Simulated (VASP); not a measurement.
# Al16N16F (a cell with a defect) in VASP: settings compared

Al16N16F (a cell with a defect) is run at these levels: PBE, LDA; tasks: single point.

All numbers are computed with VASP 6.6.1; they aren't measurements. Logs are shortened: lines on timing, memory, paths and dates and some standing lists are left out, and cuts for length are marked.

## Step 1: The cell of the first run

The cell holds a defect, 33 atoms: a = 6.260 Å, b = 6.260 Å, c = 10.036 Å, α = 90.00°, β = 90.00°, γ = 120.00°.

## Step 2: Single point, PBE

INCAR

```
PREC     = Accurate       # precision mode
ENCUT    = 520            # plane-wave cutoff, eV
EDIFF    = 1E-6           # SCF threshold, eV
ISMEAR   = -1             # smearing method
SIGMA    = 0.01           # smearing width, eV
LREAL    = Auto         
LASPH    = True           # aspherical terms in the spheres
NELM     = 120            # most SCF steps
ALGO     = Normal         # electronic algorithm
ISIF     = 2              # what is computed and relaxed
LWAVE    = False          # write WAVECAR
LCHARG   = False          # write CHGCAR
GGA      = PE             # functional
NELECT   = 136.0        
NBANDS   = 90             # bands
GGA_COMPAT= False
```

KPOINTS

```
Automatic mesh
0
Gamma
  1 1 1
  0.25 0.25 0.25
```

POSCAR

```
Al16N16F
1.0
    6.2604124000      0.0000000600      0.0000000000
   -3.1302062500      5.4216761500      0.0000000000
    0.0000000000      0.0000000000     10.0361163400
Al N F
16 16 1
Direct
    0.3279416626      0.1646061025      0.2451713309
    0.1661487520      0.3312595478      0.5009116903
    0.3350295204      0.1677403730      0.7528965134
    0.1691379289      0.3379266742      1.0072664223
    0.3349472489      0.6674825054      0.2671761575
    0.1661383334      0.8361089568      0.5006635864
    0.3347176768      0.6676715613      0.7481786525
    0.1686667586      0.8339103747      1.0075495996
    0.8364863590      0.1659355751      0.2463016486
    0.6675291685      0.3347807781      0.4974544765
    0.8345798503      0.1677656364      0.7525411966
    0.6675928884      0.3348759516      1.0009345906
    0.8377292638      0.6743279843      0.2451841845
    0.6710719534      0.8361845736      0.5008997335
    0.8346538520      0.6673535729      0.7528807702
    0.6646091290      0.8332851013      1.0072652267
    0.3322310520      0.1684257700      0.4387487999
    0.1847536942      0.3658475597      0.1989638155
    0.3359352301      0.1709788549      0.9407142843
    0.1678541833      0.3302847570      0.6905801772
    0.3334309488      0.6688234191      0.4532477351
    0.1849965892      0.8175595270      0.1987409205
    0.3328946535      0.6695842539      0.9365012004
    0.1677900245      0.8344976470      0.6903802990
    0.8334323160      0.1689613921      0.4398693529
    0.6688035455      0.3334898489      0.1904750737
    0.8320559562      0.1701224722      0.9408003734
    0.6691082290      0.3332500706      0.6887792813
    0.8336451022      0.6699284224      0.4387451132
    0.6365869762      0.8175084308      0.1989507627
    0.8317084843      0.6665458892      0.9407082063
    0.6720158825      0.8344745858      0.6905520786
    0.0034638483     -0.0011442956      0.1236079732
```

Potentials or basis: VASP PAW PBE potentials, release 64 (Al, N, F).

On the command line:

```bash
> cat potpaw_PBE.64/Al/POTCAR potpaw_PBE.64/N/POTCAR potpaw_PBE.64/F/POTCAR > POTCAR
> mpirun -np 1 vasp_std > vasp.out
```

OUTCAR:

```text
PREC = Accurate
   ENCUT = 520
   EDIFF = 1E-6
   ISMEAR = -1
   LREAL = Auto
   LASPH = True
   NELM = 120
   ISIF = 2
   GGA = PE
   NELECT = 136.0

 ion  position               nearest neighbor table
   1  0.328  0.165  0.245-  26 1.93  18 1.93  17 1.94  22 1.95  33 2.14   8 2.98   4 2.99  12 3.07
                            13 3.07   9 3.08   6 3.12   2 3.12  10 3.13   5 3.13   5 3.14   9 3.18
   2  0.166  0.331  0.501-  17 1.89  21 1.89  20 1.90  25 1.91   5 2.97   7 3.08  14 3.10   6 3.10
                            11 3.10   3 3.11   9 3.12   1 3.12  10 3.13  10 3.13   6 3.16  14 3.16
   3  0.335  0.168  0.753-  19 1.89  20 1.89  24 1.91  28 1.92  12 3.07   6 3.11   2 3.11  11 3.13
                            15 3.13   7 3.13   7 3.13   8 3.13  15 3.13  11 3.13  10 3.13   4 3.14
   4  0.169  0.338  0.007-  19 1.93  18 1.93  23 1.93  27 1.95  33 2.18   1 2.99   9 3.00  16 3.10
                             8 3.11  12 3.13  12 3.13  11 3.13   3 3.14   8 3.15   7 3.16  16 3.16
   5  0.335  0.667  0.267-  22 1.77  18 1.77  30 1.77  21 1.87  14 2.97   2 2.97   6 2.97  13 3.13
                             1 3.13   9 3.14   9 3.14   1 3.14  13 3.14   4 3.16  16 3.16   8 3.17
   6  0.166  0.836  0.501-  21 1.88  24 1.90  17 1.91  29 1.91   5 2.97   7 3.08  14 3.10   2 3.10
                            15 3.10   3 3.11  13 3.12   1 3.12  10 3.13  10 3.13   2 3.16  14 3.16
   7  0.335  0.668  0.748-  23 1.89  24 1.90  32 1.92  20 1.92  14 3.08   2 3.08   6 3.08  15 3.13
                             3 3.13  11 3.13  11 3.13   3 3.13  15 3.13   4 3.16  16 3.16   8 3.17
   8  0.169  0.834  0.008-  23 1.92  22 1.93  31 1.95  19 1.95  33 2.14   1 2.98  13 2.98   4 3.11
                            16 3.11  12 3.13  12 3.13   3 3.13  15 3.13  16 3.15   4 3.15   7 3.17
   9  0.836  0.166  0.246-  26 1.90  25 1.94  18 1.95  30 1.95  33 2.19  16 3.00   4 3.00  12 3.07
[... 16 lines left out ...]
  18  0.185  0.366  0.199-   5 1.77   4 1.93   1 1.93   9 1.95
  19  0.336  0.171  0.941-   3 1.89  12 1.90   4 1.93   8 1.95
  20  0.168  0.330  0.691-   3 1.89   2 1.90  11 1.91   7 1.92
  21  0.333  0.669  0.453-   5 1.87   6 1.88   2 1.89  14 1.89
  22  0.185  0.818  0.199-   5 1.77   8 1.93   1 1.95  13 1.95
[... 8 lines left out ...]
  31  0.832  0.667  0.941-  15 1.89  12 1.90  16 1.93   8 1.95
  32  0.672  0.834  0.691-  15 1.89  14 1.90  11 1.91   7 1.92
  33  0.003  0.999  0.124-   8 2.14   1 2.14  13 2.14  16 2.18   4 2.18   9 2.19

  LATTYP: Found a hexagonal cell.
 ALAT       =     6.2604124000
 C/A-ratio  =     1.6031078624

  Lattice vectors:

 A1 = (   6.2604124000,   0.0000000600,   0.0000000000)
 A2 = (  -3.1302062500,   5.4216761500,   0.0000000000)
 A3 = (   0.0000000000,   0.0000000000,  10.0361163400)

Analysis of symmetry for initial positions (statically):
=====================================================================
 Subroutine PRICEL returns:
 Original cell was already a primitive cell.

 Routine SETGRP: Setting up the symmetry group for a
 hexagonal supercell.

[... 174 lines left out ...]
   EMIN   =  10.00;   EMAX   =-10.00  energy-range for DOS
   EFERMI =   0.00;   METHOD = LEGACY
   ISMEAR =    -1;   SIGMA  =   0.01  broadening in eV -4-tet -1-fermi 0-gaus
   EFERMI_NEDOS =   21; number of points for ismear=-14 and -15
   IALGO  =     38    algorithm
   IMIX   =      4    mixing-type and parameters
     AMIX     =   0.40;   BMIX     =  1.00
     AMIX_MAG =   1.60;   BMIX_MAG =  1.00
  volume/ion in A,a.u.               =      10.32        69.66
  Fermi-wavevector in a.u.,A,eV,Ry     =   1.205463  2.277994 19.771170  1.453140
  Thomas-Fermi vector in A             =   2.341158
   LORBIT       =      0    0 simple, 1 ext, 2 COOP (PROOUT), +10 PAW based schemes
   GGA     = PE    functional components
   LHFCALC =     F    Hartree Fock is set to
   AEXX    =    0.0000 exact exchange contribution
   IVDW    =     0    specifies the selected vdW correction
   LEPSILON=     F    determine dielectric tensor
   LRPA    =     F    only Hartree local field effects (RPA)
 non-spin polarized calculation
  energy-cutoff  :      520.00
  volume of cell :      340.65
 maximum number of plane-waves:      9150
 NGX is ok and might be reduce to    48

 number of electron     135.9999996 magnetization

 Free energy of the ion-electron system (eV)
  ---------------------------------------------------
  ext. energy  EPLUGINS =         0.00000000
  ---------------------------------------------------
  free energy    TOTEN  =      -233.80614041 eV

  energy without entropy =     -233.80614041  energy(sigma->0) =     -233.80614041

 E-fermi :   6.9334     XC(G=0): -11.0015

 val. band max:        6.6071634944   @ k =  -0.2500  -0.2500   0.2500
 cond. band min:      11.5038117515   @ k =   0.5000   0.2500   0.2500
 fundamental gap:      4.8966482571
 Fermi energy:         6.9334276214

 k-point     1 :       0.2500    0.2500    0.2500
  band No.  band energies     occupation
      1     -17.3286      2.00000
      2      -8.4260      2.00000
      3      -7.9564      2.00000
      4      -7.8386      2.00000
      5      -7.7516      2.00000
      6      -7.4374      2.00000
[... 487 lines left out ...]
     79      13.1724      0.00000
     80      13.4085      0.00000
 [bands above 80 left out]

------------------------ aborting loop because EDIFF is reached ----------------------------------------

  FORCE on cell =-STRESS in cart. coord.  units (eV):
  Direction    XX          YY          ZZ          XY          YZ          ZX
  --------------------------------------------------------------------------------------
  -------------------------------------------------------------------------------------
  Total       21.1206526     18.9043224     20.5077502     -1.9274845     -0.0350024      0.0328682
  in kB       99.3380683     88.9138660     96.4553666     -9.0656569     -0.1646288      0.1545910
  external PRESSURE =      94.9024336 kB  Pullay stress =       0.0000000 kB

 VOLUME and BASIS-vectors are now :
 -----------------------------------------------------------------------------
  energy-cutoff  :      520.00
  volume of cell :      340.65
      direct lattice vectors                 reciprocal lattice vectors
     6.260412400  0.000000060  0.000000000     0.159733885  0.092222403  0.000000000
    -3.130206250  5.421676150  0.000000000    -0.000000002  0.184444804  0.000000000
     0.000000000  0.000000000 10.036116340     0.000000000  0.000000000  0.099640136

 POSITION                                       TOTAL-FORCE (eV/Angst)
 -----------------------------------------------------------------------------------
      1.53780      0.89244      2.46057         0.138830     -0.027026      0.195396
      0.00325      1.79598      5.02721        -0.104726      0.083723      0.079058
      1.57236      0.90943      7.55616         0.137182     -0.053736     -0.011496
      0.00109      1.83213      0.07293        -0.107300     -0.207323      0.129662
      0.00755      3.61887      2.68141         0.066264     -0.040470      0.183303
     -1.57710      4.53311      5.02472        -0.120318      0.062233      0.063172
[... 25 lines left out ...]
      1.59502      4.52425      6.93046        -0.186527      0.088234      0.037000
     -3.10494      5.41547      1.24054        -0.219449      0.132369     -3.600013
 -----------------------------------------------------------------------------------
    total drift:                                0.006140      0.012121      0.008040

  FREE ENERGIE OF THE ION-ELECTRON SYSTEM (eV)
  ---------------------------------------------------
  free  energy   TOTEN  =      -233.8061404094 eV

  energy  without entropy=     -233.8061404094  energy(sigma->0) =     -233.80614041
```

OSZICAR:

```text
N       E                     dE             d eps       ncg     rms          rms(c)
DAV:   1     0.616177477515E+03    0.61618E+03   -0.64904E+04  1080   0.138E+03
DAV:   2    -0.214167645939E+03   -0.83035E+03   -0.80559E+03  1356   0.281E+02
DAV:   3    -0.271604235834E+03   -0.57437E+02   -0.57118E+02  1288   0.792E+01
DAV:   4    -0.272441080815E+03   -0.83684E+00   -0.83436E+00  1312   0.103E+01
DAV:   5    -0.272456620306E+03   -0.15539E-01   -0.15527E-01  1352   0.137E+00    0.346E+01
DAV:   6    -0.233806125988E+03    0.38650E+02   -0.16100E+02  1296   0.356E+01    0.122E+01
DAV:   7    -0.233954586110E+03   -0.14846E+00   -0.56019E+00  1296   0.752E+00    0.830E+00
DAV:   8    -0.233832398338E+03    0.12219E+00   -0.79857E-01  1264   0.392E+00    0.202E+00
DAV:   9    -0.233800547660E+03    0.31851E-01   -0.15417E-01  1344   0.180E+00    0.695E-01
DAV:  10    -0.233805683922E+03   -0.51363E-02   -0.88966E-02  1248   0.990E-01    0.459E-01
DAV:  11    -0.233805590959E+03    0.92962E-04   -0.16469E-02  1400   0.584E-01    0.229E-01
DAV:  12    -0.233806099046E+03   -0.50809E-03   -0.31614E-03  1304   0.248E-01    0.513E-02
DAV:  13    -0.233806133124E+03   -0.34078E-04   -0.80738E-04  1328   0.103E-01    0.263E-02
DAV:  14    -0.233806137940E+03   -0.48161E-05   -0.28223E-05  1256   0.204E-02    0.202E-02
DAV:  15    -0.233806140903E+03   -0.29632E-05   -0.39558E-06  1192   0.762E-03    0.103E-02
DAV:  16    -0.233806140148E+03    0.75480E-06   -0.15096E-05  1296   0.177E-02    0.417E-03
DAV:  17    -0.233806140409E+03   -0.26095E-06   -0.34600E-06   920   0.644E-03
   1 F= -.23380614E+03 E0= -.23380614E+03  d E =-.209468E-14
```

stdout:

```text
POSCAR found type information on POSCAR AlN F
 POSCAR found :  3 types and      33 ions
 scaLAPACK will be used
 LDA part: xc-table for (Slater+PW92), standard interpolation
 POSCAR, INCAR and KPOINTS ok, starting setup
 FFT: planning ... GRIDC
 FFT: planning ... GRID_SOFT
 FFT: planning ... GRID
 WAVECAR not read
 entering main loop
 the old and the new charge density differ
 old charge density:   135.00000 new  136.00000
    0.346E+01
```

Run time: 8.3 min. Hardware: 1 thread of Intel Xeon (Emerald Rapids), shared host; peak memory 0.48 GiB.

Results:

```yaml
Free_energy: -233.8061 eV
Largest_force: 3.609 eV/Å
```

Forces on the atoms (eV/Å):
```
Al   0.139 -0.027  0.195
Al  -0.105  0.084  0.079
Al   0.137 -0.054 -0.011
Al  -0.107 -0.207  0.130
Al   0.066 -0.040  0.183
Al  -0.120  0.062  0.063
Al   0.106 -0.063  0.167
Al  -0.316  0.181  0.132
Al   0.134 -0.081  0.155
Al  -0.150  0.083  0.096
Al   0.086 -0.048  0.040
Al  -0.086  0.050 -0.096
Al   0.097 -0.102  0.191
Al  -0.133  0.048  0.079
Al   0.114 -0.090 -0.009
Al   0.125  0.190  0.134
N    0.190 -0.076  0.120
N   -0.154 -0.368  0.490
N    0.258 -0.018 -0.090
N   -0.171  0.122  0.034
N    0.175 -0.098  0.097
N   -0.275  0.151  0.604
N    0.159 -0.092  0.304
N   -0.166  0.101  0.062
N    0.174 -0.106  0.000
N   -0.213  0.126  0.012
N    0.063 -0.024 -0.082
N   -0.159  0.091 -0.044
N    0.178 -0.117  0.120
N    0.229  0.319  0.496
N    0.131 -0.218 -0.091
N   -0.187  0.088  0.037
F   -0.219  0.132 -3.600
```

Caveat: the k points lie up to 0.58 Å⁻¹ apart; the cell carries a net charge on a neutralising background, which shifts energy and pressure; the cell is charged against a uniform background, so pressure and absolute levels hang on convention.

[end of part 1 of 2]
